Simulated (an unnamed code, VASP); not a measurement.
**One calculation of BaS, two programs**

```
Ba S
1.0
     0.00000    3.16691    3.16691
     3.16691    0.00000    3.16691
     3.16691    3.16691    0.00000
Ba S
1 1
Direct
  0.00000 0.00000 0.00000
  0.50000 0.50000 0.50000
```

Alike in both runs: task electric field gradients; functional PBE; k mesh 8 × 8 × 8; occupations fermi-dirac, width 0.02 eV; no spin polarisation.

|  | VASP | unnamed code |
| --- | --- | --- |
| version | VASP 6.6.1 | unnamed code |
| potentials or method | VASP PAW PBE potentials, release 64 (Ba_sv, S) | PAW with the unnamed code's default frozen-core files, scalar-relativistic |
| plane-wave cutoff (eV) | 400 | 420 |
| valence electrons in the cell | 16 | 16 |

```csv
,VASP,unnamed code,unnamed code less VASP
gap on the k mesh at the Fermi level (eV),2.06,2.17,+0.105
pressure (GPa),2.7,2.1,-0.66
```

With one functional, cell and mesh, what is left measures potentials, basis and numerics.

Neither program's run includes spin-orbit coupling.
